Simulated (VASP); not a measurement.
Input of a VASP 6.6.1 run:

File INCAR:

```
PREC     = Accurate       # precision mode
ENCUT    = 1130           # plane-wave cutoff, eV
EDIFF    = 1E-6           # SCF threshold, eV
ISMEAR   = -1             # smearing method
SIGMA    = 0.05           # smearing width, eV
LREAL    = F              # projectors in reciprocal space
LASPH    = T              # aspherical terms in the spheres
NELM     = 120            # most SCF steps
ALGO     = Normal         # electronic algorithm
ISIF     = 2              # what is computed and relaxed
LWAVE    = F              # write WAVECAR
LCHARG   = F              # write CHGCAR
GGA      = PE             # functional
NBANDS   = 58             # bands
GGA_COMPAT= F
```

The input KPOINTS:

```
Automatic mesh
0
Gamma
  5 5 5
```

The input POSCAR:

```
Na2AgMoF6
1.0
    0.0000000000      4.4316760000      4.4316760000
    4.4316760000      0.0000000000      4.4316760000
    4.4316760000      4.4316760000      0.0000000000
Na Ag Mo F
2 1 1 6
Direct
    0.2500000000      0.2500000000      0.2500000000
    0.7500000000      0.7500000000      0.7500000000
    0.5000000000      0.5000000000      0.5000000000
    0.0000000000      0.0000000000      0.0000000000
    0.2327610000      0.2327610000      0.7672390000
    0.2327610000      0.7672390000      0.7672390000
    0.7672390000      0.7672390000      0.2327610000
    0.2327610000      0.7672390000      0.2327610000
    0.7672390000      0.2327610000      0.7672390000
    0.7672390000      0.2327610000      0.2327610000
```

Potentials or basis: VASP PAW PBE potentials, release 64 (Na_sv, Ag_sv_GW, Mo_sv, F).

Run with:

```bash
$ cat potpaw_PBE.64/Na_sv/POTCAR potpaw_PBE.64/Ag_sv_GW/POTCAR potpaw_PBE.64/Mo_sv/POTCAR potpaw_PBE.64/F/POTCAR > POTCAR
$ mpirun -np 1 vasp_std > vasp.out
```

Problem. Estimate the pressure.

Solution. -1.3 GPa.

Problem. Predict the band gap on the k mesh.

Solution. Zero (an odd number of electrons rules out a gap without spin polarisation).

Forces on the atoms (eV/Å):
```
Na   0.000  0.000  0.000
Na   0.000  0.000  0.000
Ag   0.000  0.000  0.000
Mo   0.000  0.000  0.000
F    0.000  0.000 -0.465
F    0.465  0.000  0.000
F    0.000  0.000  0.465
F    0.000 -0.465  0.000
F    0.000  0.465  0.000
F   -0.465  0.000  0.000
```

Caveat: an odd number of electrons without spin polarisation forces a metal; a magnetic or distorted state may lie lower.

Run time: the PBE single point behind this (10 atoms in its input) needed 11 min (wall time) on one MPI rank of Intel Xeon Platinum 8259CL (Skylake/Cascade Lake). The host was shared with other jobs.
